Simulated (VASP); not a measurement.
# KMgF3 (Pm-3m) in VASP: single point with r2SCAN

Aim: the single point of KMgF3 with r2SCAN.

Everything below comes from runs of VASP 6.6.1. Logs are shortened: lines on timing, memory, paths and dates and some standing lists are left out, and cuts for length are marked.

### Step 1. The cell of the first run

Symmetry: Pm-3m, No. 221, cubic system. Conventional cell: a = 3.991 Å, b = 3.991 Å, c = 3.991 Å, α = 90.00°, β = 90.00°, γ = 90.00°. K (site symmetry m-3m) has 12 F at 2.82 Å and 8 Mg at 3.46 Å within 3.7 Å. Mg (site symmetry m-3m) has 6 F at 2.00 Å within 2.6 Å. F (site symmetry 4/mmm) has 2 Mg at 2.00 Å within 2.6 Å.

### Step 2. Single point, r2SCAN

POSCAR

```
KMgF3
1.0
    7.9825440000      0.0000000000      0.0000000000
    0.0000000000      7.9825440000      0.0000000000
    0.0000000000      0.0000000000      7.9825440000
K Mg F
8 8 24
Direct
    0.0000000000      0.0000000000      0.0000000000
    0.0000000000      0.0000000000      0.5000000000
    0.0000000000      0.5000000000      0.0000000000
    0.0000000000      0.5000000000      0.5000000000
    0.5000000000      0.0000000000      0.0000000000
    0.5000000000      0.0000000000      0.5000000000
    0.5000000000      0.5000000000      0.0000000000
    0.5000000000      0.5000000000      0.5000000000
    0.2500000000      0.2500000000      0.2500000000
    0.2500000000      0.2500000000      0.7500000000
    0.2500000000      0.7500000000      0.2500000000
    0.2500000000      0.7500000000      0.7500000000
    0.7500000000      0.2500000000      0.2500000000
    0.7500000000      0.2500000000      0.7500000000
    0.7500000000      0.7500000000      0.2500000000
    0.7500000000      0.7500000000      0.7500000000
    0.2500000000      0.2500000000      0.0000000000
    0.2500000000      0.2500000000      0.5000000000
    0.2500000000      0.7500000000      0.0000000000
    0.2500000000      0.7500000000      0.5000000000
    0.7500000000      0.2500000000      0.0000000000
    0.7500000000      0.2500000000      0.5000000000
    0.7500000000      0.7500000000      0.0000000000
    0.7500000000      0.7500000000      0.5000000000
    0.0000000000      0.2500000000      0.2500000000
    0.0000000000      0.2500000000      0.7500000000
    0.0000000000      0.7500000000      0.2500000000
    0.0000000000      0.7500000000      0.7500000000
    0.5000000000      0.2500000000      0.2500000000
    0.5000000000      0.2500000000      0.7500000000
    0.5000000000      0.7500000000      0.2500000000
    0.5000000000      0.7500000000      0.7500000000
    0.2500000000      0.0000000000      0.2500000000
    0.2500000000      0.0000000000      0.7500000000
    0.2500000000      0.5000000000      0.2500000000
    0.2500000000      0.5000000000      0.7500000000
    0.7500000000      0.0000000000      0.2500000000
    0.7500000000      0.0000000000      0.7500000000
    0.7500000000      0.5000000000      0.2500000000
    0.7500000000      0.5000000000      0.7500000000
```

INCAR.step1

```
PREC     = Accurate       # precision mode
ENCUT    = 660            # plane-wave cutoff, eV
ISMEAR   = -1             # smearing method
SIGMA    = 0.05           # smearing width, eV
LREAL    = Auto         
LASPH    = T              # aspherical terms in the spheres
NELM     = 120            # most SCF steps
NBANDS   = 154            # bands
GGA      = PE             # functional
ALGO     = Normal         # electronic algorithm
EDIFF    = 1E-5           # SCF threshold, eV
LWAVE    = T              # write WAVECAR
LCHARG   = F              # write CHGCAR
GGA_COMPAT= F
```

INCAR.step2

```
PREC     = Accurate       # precision mode
ENCUT    = 660            # plane-wave cutoff, eV
EDIFF    = 1E-6           # SCF threshold, eV
ISMEAR   = -1             # smearing method
SIGMA    = 0.05           # smearing width, eV
LREAL    = Auto         
LASPH    = T              # aspherical terms in the spheres
NELM     = 120            # most SCF steps
ALGO     = Normal         # electronic algorithm
ISIF     = 2              # what is computed and relaxed
LWAVE    = F              # write WAVECAR
LCHARG   = T              # write CHGCAR
METAGGA  = R2SCAN         # meta-GGA
LMIXTAU  = T            
LELF     = T              # ELF
LVHAR    = T            
NBANDS   = 154            # bands
ISTART   = 1            
GGA_COMPAT= F
```

KPOINTS

```
Automatic mesh
0
Gamma
  1 1 1
```

Potentials or basis: VASP PAW PBE potentials, release 64 (K_sv, Mg, F).

Run with:

```sh
$ cat potpaw_PBE.64/K_sv/POTCAR potpaw_PBE.64/Mg/POTCAR potpaw_PBE.64/F/POTCAR > POTCAR
$ cp INCAR.step1 INCAR
$ mpirun -np 1 vasp_gam > vasp.out
$ cp INCAR.step2 INCAR
$ mpirun -np 1 vasp_gam > vasp.out
```

OUTCAR:

```text
PREC = Accurate
   ENCUT = 660
   EDIFF = 1E-6
   ISMEAR = -1
   LREAL = Auto
   LASPH = T
   NELM = 120
   ISIF = 2
   METAGGA = R2SCAN
   ISTART = 1

 ion  position               nearest neighbor table
   1  0.000  0.000  0.000-  17 2.82  19 2.82  21 2.82  23 2.82  25 2.82  26 2.82  27 2.82  28 2.82
                            33 2.82  34 2.82  37 2.82  38 2.82  13 3.46  14 3.46  15 3.46  16 3.46
   2  0.000  0.000  0.500-  18 2.82  20 2.82  22 2.82  24 2.82  25 2.82  26 2.82  27 2.82  28 2.82
                            33 2.82  34 2.82  37 2.82  38 2.82  13 3.46  14 3.46  15 3.46  16 3.46
   3  0.000  0.500  0.000-  17 2.82  19 2.82  21 2.82  23 2.82  25 2.82  26 2.82  27 2.82  28 2.82
                            35 2.82  36 2.82  39 2.82  40 2.82  13 3.46  14 3.46  15 3.46  16 3.46
   4  0.000  0.500  0.500-  18 2.82  20 2.82  22 2.82  24 2.82  25 2.82  26 2.82  27 2.82  28 2.82
                            35 2.82  36 2.82  39 2.82  40 2.82  13 3.46  14 3.46  15 3.46  16 3.46
   5  0.500  0.000  0.000-  17 2.82  19 2.82  21 2.82  23 2.82  29 2.82  30 2.82  31 2.82  32 2.82
                            33 2.82  34 2.82  37 2.82  38 2.82  13 3.46  14 3.46  15 3.46  16 3.46
   6  0.500  0.000  0.500-  18 2.82  20 2.82  22 2.82  24 2.82  29 2.82  30 2.82  31 2.82  32 2.82
                            33 2.82  34 2.82  37 2.82  38 2.82  13 3.46  14 3.46  15 3.46  16 3.46
   7  0.500  0.500  0.000-  17 2.82  19 2.82  21 2.82  23 2.82  29 2.82  30 2.82  31 2.82  32 2.82
                            35 2.82  36 2.82  39 2.82  40 2.82  13 3.46  14 3.46  15 3.46  16 3.46
   8  0.500  0.500  0.500-  18 2.82  20 2.82  22 2.82  24 2.82  29 2.82  30 2.82  31 2.82  32 2.82
                            35 2.82  36 2.82  39 2.82  40 2.82  13 3.46  14 3.46  15 3.46  16 3.46
   9  0.250  0.250  0.250-  17 2.00  18 2.00  25 2.00  29 2.00  33 2.00  35 2.00   7 3.46   8 3.46
[... 45 lines left out ...]
 A1 = (   7.9825440000,   0.0000000000,   0.0000000000)
 A2 = (   0.0000000000,   7.9825440000,   0.0000000000)
 A3 = (   0.0000000000,   0.0000000000,   7.9825440000)

Analysis of symmetry for initial positions (statically):
=====================================================================
 Subroutine PRICEL returns following result:

  LATTYP: Found a simple cubic cell.
 ALAT       =     3.9912720000

  Lattice vectors:

 A1 = (   3.9912720000,   0.0000000000,   0.0000000000)
 A2 = (   0.0000000000,   3.9912720000,   0.0000000000)
 A3 = (   0.0000000000,   0.0000000000,   3.9912720000)

   8 primitive cells build up your supercell.

 Routine SETGRP: Setting up the symmetry group for a
 simple cubic supercell.

 Subroutine GETGRP returns: Found 48 space group operations
 (whereof 48 operations were pure point group operations)
 out of a pool of 48 trial point group operations.

The static configuration has the point symmetry O_h .

Analysis of symmetry for dynamics (positions and initial velocities):
=====================================================================
 Subroutine PRICEL returns following result:

  LATTYP: Found a simple cubic cell.
 ALAT       =     3.9912720000

  Lattice vectors:

 A1 = (   3.9912720000,   0.0000000000,   0.0000000000)
 A2 = (   0.0000000000,   3.9912720000,   0.0000000000)
 A3 = (   0.0000000000,   0.0000000000,   3.9912720000)

   8 primitive cells build up your supercell.

 Routine SETGRP: Setting up the symmetry group for a
 simple cubic supercell.

 Subroutine GETGRP returns: Found 48 space group operations
 (whereof 48 operations were pure point group operations)
 out of a pool of 48 trial point group operations.

The dynamic configuration has the point symmetry O_h .

 Subroutine INISYM returns: Found 48 space group operations
 (whereof 48 operations are pure point group operations),
 and found     8 'primitive' translations

----------------------------------------------------------------------------------------

                                     Primitive cell

[... 23 lines left out ...]
                 5          33

----------------------------------------------------------------------------------------

 KPOINTS: Automatic mesh

Automatic generation of k-mesh.
 Grid dimensions read from file:
 generate k-points for:    1    1    1

 Generating k-lattice:

  Cartesian coordinates                     Fractional coordinates (reciprocal lattice)
     0.125273346  0.000000000  0.000000000     1.000000000  0.000000000  0.000000000
     0.000000000  0.125273346  0.000000000     0.000000000  1.000000000  0.000000000
     0.000000000  0.000000000  0.125273346     0.000000000  0.000000000  1.000000000

  Length of vectors
     0.125273346  0.125273346  0.125273346

  Shift w.r.t. Gamma in fractional coordinates (k-lattice)
     0.000000000  0.000000000  0.000000000

 Subroutine IBZKPT returns following result:
 ===========================================

 Found      1 irreducible k-points:

 Following reciprocal coordinates:
            Coordinates               Weight
  0.000000  0.000000  0.000000      1.000000
   k-points           NKPTS =      1   k-points in BZ     NKDIM =      1   number of bands    NBANDS=    154
   number of dos      NEDOS =    301   number of ions     NIONS =     40
   total plane-waves  NPLWV = 343000
   dimension x,y,z NGX =    70 NGY =   70 NGZ =   70
   dimension x,y,z NGXF=   140 NGYF=  140 NGZF=  140
   ions per type =               8   8  24
   NGX,Y,Z   is equivalent  to a cutoff of  14.58, 14.58, 14.58 a.u.
   NGXF,Y,Z  is equivalent  to a cutoff of  29.16, 29.16, 29.16 a.u.
 SYSTEM =  unknown system
   PREC   = accura    normal or accurate (medium, high low for compatibility)
   ISTART =      1    job   : 0-new  1-cont  2-samecut
   ICHARG =      0    charge: 1-file 2-atom 10-const
   ISPIN  =      1    spin polarized calculation?
   LNONCOLLINEAR =      F non collinear calculations
   LSORBIT =      F    spin-orbit coupling
   LASPH  =      T    aspherical Exc in radial PAW
   ENCUT  =  660.0 eV  48.51 Ry    6.96 a.u.  16.72 16.72 16.72*2*pi/ulx,y,z
   NELM   =    120;   NELMIN=  2; NELMDL=  0     # of ELM steps
   EDIFF  = 0.1E-05   stopping-criterion for ELM
   LREAL  =      T    real-space projection
   EDIFFG = 0.1E-04   stopping-criterion for IOM
   NSW    =      0    number of steps for IOM
   IBRION =     -1    ionic relax: 0-MD 1-quasi-New 2-CG
   NFREE  =      0    steps in history (QN), initial steepest desc. (CG)
   ISIF   =      2    stress and relaxation
   ISYM   =      2    0-nonsym 1-usesym 2-fastsym
   POTIM  = 0.5000    time-step for ionic-motion
   TEBEG  =    0.0;   TEEND  =   0.0 temperature during run
   PSTRESS=    0.0 pullay stress
   NELECT =     256.0000    total number of electrons
   NUPDOWN=      -1.0000    fix difference up-down
   EMIN   =  10.00;   EMAX   =-10.00  energy-range for DOS
   EFERMI =   0.00;   METHOD = LEGACY
   ISMEAR =    -1;   SIGMA  =   0.05  broadening in eV -4-tet -1-fermi 0-gaus
   EFERMI_NEDOS =   21; number of points for ismear=-14 and -15
   IALGO  =     38    algorithm
   IMIX   =      4    mixing-type and parameters
     AMIX     =   0.40;   BMIX     =  1.00
     AMIX_MAG =   1.60;   BMIX_MAG =  1.00
  volume/ion in A,a.u.               =      12.72        85.81
  Fermi-wavevector in a.u.,A,eV,Ry     =   1.302207  2.460815 23.072000  1.695744
  Thomas-Fermi vector in A             =   2.433291
   LORBIT       =      0    0 simple, 1 ext, 2 COOP (PROOUT), +10 PAW based schemes
   METAGGA = R2SCAN    functional components
   LHFCALC =     F    Hartree Fock is set to
   AEXX    =    0.0000 exact exchange contribution
   IVDW    =     0    specifies the selected vdW correction
   LEPSILON=     F    determine dielectric tensor
   LRPA    =     F    only Hartree local field effects (RPA)
 non-spin polarized calculation
  energy-cutoff  :      660.00
  volume of cell :      508.66
 maximum number of plane-waves:      9775
 NGX is ok and might be reduce to    70
   NGX = 33   NGY = 33   NGZ = 33

 number of electron     255.9999806 magnetization

 Free energy of the ion-electron system (eV)
  ---------------------------------------------------
  ext. energy  EPLUGINS =         0.00000000
  ---------------------------------------------------
  free energy    TOTEN  =      -299.34218336 eV

  energy without entropy =     -299.34218336  energy(sigma->0) =     -299.34218336

 E-fermi :  -0.9127     XC(G=0): -10.1791

 val. band max:       -2.2364750118   @ k =   0.0000   0.0000   0.0000
 cond. band min:       5.9816718248   @ k =   0.0000   0.0000   0.0000
 fundamental gap:      8.2181468367
 Fermi energy:        -0.9127274905

 k-point     1 :       0.0000    0.0000    0.0000
  band No.  band energies     occupation
      1     -28.8457      2.00000
      2     -28.8175      2.00000
      3     -28.8175      2.00000
      4     -28.8175      2.00000
      5     -28.7978      2.00000
      6     -28.7978      2.00000
[... 132 lines left out ...]
    139       9.1929      0.00000
    140       9.1929      0.00000
 [bands above 140 left out]

------------------------ aborting loop because EDIFF is reached ----------------------------------------

  FORCE on cell =-STRESS in cart. coord.  units (eV):
  Direction    XX          YY          ZZ          XY          YZ          ZX
  --------------------------------------------------------------------------------------
  -------------------------------------------------------------------------------------
  Total       -4.0689628     -4.0689628     -4.0689628     -0.0000000     -0.0000000     -0.0000000
  in kB      -12.8165264    -12.8165264    -12.8165264     -0.0000000     -0.0000000     -0.0000000
  external PRESSURE =     -12.8165264 kB  Pullay stress =       0.0000000 kB

 VOLUME and BASIS-vectors are now :
 -----------------------------------------------------------------------------
  energy-cutoff  :      660.00
  volume of cell :      508.66
      direct lattice vectors                 reciprocal lattice vectors
     7.982544000  0.000000000  0.000000000     0.125273346  0.000000000  0.000000000
     0.000000000  7.982544000  0.000000000     0.000000000  0.125273346  0.000000000
     0.000000000  0.000000000  7.982544000     0.000000000  0.000000000  0.125273346

 POSITION                                       TOTAL-FORCE (eV/Angst)
 -----------------------------------------------------------------------------------
      0.00000      0.00000      0.00000        -0.000000     -0.000000      0.000000
      0.00000      0.00000      3.99127         0.000000      0.000000      0.000000
      0.00000      3.99127      0.00000        -0.000000     -0.000000      0.000000
      0.00000      3.99127      3.99127        -0.000000     -0.000000      0.000000
      3.99127      0.00000      0.00000        -0.000000     -0.000000      0.000000
      3.99127      0.00000      3.99127        -0.000000      0.000000      0.000000
[... 32 lines left out ...]
      5.98691      3.99127      1.99564        -0.000000     -0.000000      0.000000
      5.98691      3.99127      5.98691        -0.000000     -0.000000      0.000000
 -----------------------------------------------------------------------------------
    total drift:                                0.000000     -0.000000      0.000000

  FREE ENERGIE OF THE ION-ELECTRON SYSTEM (eV)
  ---------------------------------------------------
  free  energy   TOTEN  =      -299.3421833567 eV

  energy  without entropy=     -299.3421833567  energy(sigma->0) =     -299.34218336
```

It took 11 min on 1 thread of Intel Xeon (Emerald Rapids), shared host; peak memory 0.84 GiB.

Results:

```yaml
Free_energy: -299.3422 eV
Pressure: -1.3 GPa
Band_gap_on_the_k_mesh: 8.22 eV
```

Levels at points of the mesh, in eV from the valence-band top:
| k point | band 124 | band 125 | band 126 | band 127 | band 128 | band 129 | band 130 | band 131 | band 132 | band 133 |
| --- | --- | --- | --- | --- | --- | --- | --- | --- | --- | --- |
| (0.00, 0.00, 0.00) | -0.02 | -0.02 | 0.00 | 0.00 | 0.00 | 8.22 | 10.83 | 10.83 | 10.98 | 10.98 |

Caveat: the k points lie up to 0.79 Å⁻¹ apart; the PAW data sets were made with another functional, which shifts forces and pressure a little; an odd mesh through Γ misses points on the zone boundary, where band edges can lie.
